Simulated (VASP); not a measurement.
Write the native input for VASP 6.6.1 that does the following.

| Property | Result |
| --- | --- |
| Task | single point |
| Functional | PBE |
| Dispersion | D3(BJ) |
| Potentials or basis | VASP PAW PBE potentials, release 64 (Ti_sv, O, Si) |
| Cutoff | 520 eV |
| k mesh | 2 × 2 × 2 |
| Occupations | fermi-dirac, width 0.05 eV |
| Spin | no spin polarisation |
| Dipole correction | no |
| Further INCAR settings | LREAL = Auto; ALGO = Normal; EDIFF = 1e-07; NBANDS = 116 |

The structure of Ti8SiO16 (a cell with a defect) lies in POSCAR:

```
Ti8SiO16
1.0
   -4.5922000000     -4.5922000000      0.0000000000
    4.5922000000     -4.5922000000      0.0000000000
    0.0000000000      0.0000000000      5.9148000000
Ti O Si
8 16 1
Direct
    0.5104167896      0.5186735122      0.0217140795
    0.0325541238      0.4777958286      0.2547217691
    0.5103984568      0.5189241703      0.4878059913
   -0.0497063594      0.5203904744      0.7547035133
   -0.0107495116     -0.0183165677      0.0217726450
    0.4671602177      0.0226026750      0.2547267913
   -0.0107332566     -0.0185638281      0.4877414487
    0.5493630148     -0.0200095655      0.7547111746
    0.2021903189      0.4499566162     -0.0346344487
    0.0010609202      0.1899621467      0.2550297343
    0.8031849419      0.5078870224      0.0270431207
    0.0410344557      0.7803024910      0.2545226081
    0.2021559063      0.4500865159      0.5441114575
   -0.0093543153      0.1954865775      0.7546717337
    0.8031496666      0.5082155540      0.4824062065
   -0.0006431500      0.7966980900      0.7548654072
    0.6964566558     -0.0074269338      0.0270252951
    0.4587277244      0.7200692986      0.2545160478
    0.2974852975      0.0504138389     -0.0346342326
    0.4986285627      0.3104622968      0.2550275187
    0.6964885538     -0.0077458533      0.4824326490
    0.5000642481      0.7037708946      0.7548715534
    0.2975136023      0.0502799250      0.5441087178
    0.5090327271      0.3049054327      0.7546804602
    0.2498305088      0.2501763875      0.7546589587
```

These files were run (other wordings do the same):

INCAR

```
PREC = Accurate
ENCUT = 520
EDIFF = 1E-7
ISMEAR = -1
SIGMA = 0.05
LREAL = Auto
LASPH = True
NELM = 60
ALGO = Normal
ISIF = 2
LWAVE = False
LCHARG = False
GGA = PE
IVDW = 12
NBANDS = 116
```

KPOINTS

```
regular mesh
0
Gamma
  2 2 2
```

Potentials or basis: VASP PAW PBE potentials, release 64 (Ti_sv, O, Si).

Launch:

```bash
$ cat potpaw_PBE.64/Ti_sv/POTCAR potpaw_PBE.64/O/POTCAR potpaw_PBE.64/Si/POTCAR > POTCAR
$ mpirun -np 1 vasp_std > vasp.out
```

It gave:

```json
{
 "Pressure": "8.4 GPa",
 "Largest force": "0.057 eV/Å",
 "Band gap on the k mesh": "zero (bands 98 and 99 overlap by 0.39 eV)",
 "Dispersion energy per atom": "-0.270 eV"
}
```

Caveat: the k points lie up to 0.53 Å⁻¹ apart; semilocal functionals often make such compounds metallic where correlation or magnetic order opens a gap, which also shifts bond lengths.

Run time: 9 min on 1 thread of AMD EPYC 7R13 Processor (Zen 3) (shared host), peak memory 0.38 GiB.
